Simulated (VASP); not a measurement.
## ZrS2: single point with PBE+D3(BJ)

ZrS2, a slab with vacuum:

```xyz
6
Lattice="3.6492 0.0000 0.0000 -1.8246 3.1603 0.0000 0.0000 0.0000 23.3346" Properties=species:S:1:pos:R:3 pbc="T T T"
Zr    0.0000    0.0000    5.9587
Zr   -1.8246    1.0534   12.3160
S     0.0000    2.1069    7.4173
S     1.8246    1.0534    4.5000
S    -1.8246    3.1603   13.7746
S     0.0000    2.1069   10.8573
```

| Property | Result |
| --- | --- |
| Program | VASP 6.6.1 |
| Task | single point |
| Functional | PBE |
| Dispersion | D3(BJ) |
| Potentials or basis | VASP PAW PBE potentials, release 64 (Zr_sv, S) |
| Cutoff | 400 eV |
| k mesh | 9 × 9 × 1 |
| Occupations | gaussian, width 0.05 eV |
| Spin | no spin polarisation |

```yaml
Largest_force: 0.044 eV/Å
Band_gap_on_the_k_mesh: 1.04 eV (least direct gap 1.67 eV)
Dispersion_energy_per_atom: -0.282 eV
```

Forces on the atoms (eV/Å):
```
Zr   0.000  0.000  0.044
Zr   0.000  0.000 -0.044
S    0.000  0.000 -0.015
S    0.000  0.000  0.000
S    0.000  0.000  0.000
S    0.000  0.000  0.015
```

Levels at points of the mesh, in eV from the valence-band top:
```csv
k point,band 22,band 23,band 24,band 25,band 26,band 27
"(0.00, 0.00, 0.00)",-0.06,0.00,0.00,1.67,1.67,1.67
```

It took 110 s on 1 thread of Intel Xeon 8259CL (shared host), peak memory 0.32 GiB.
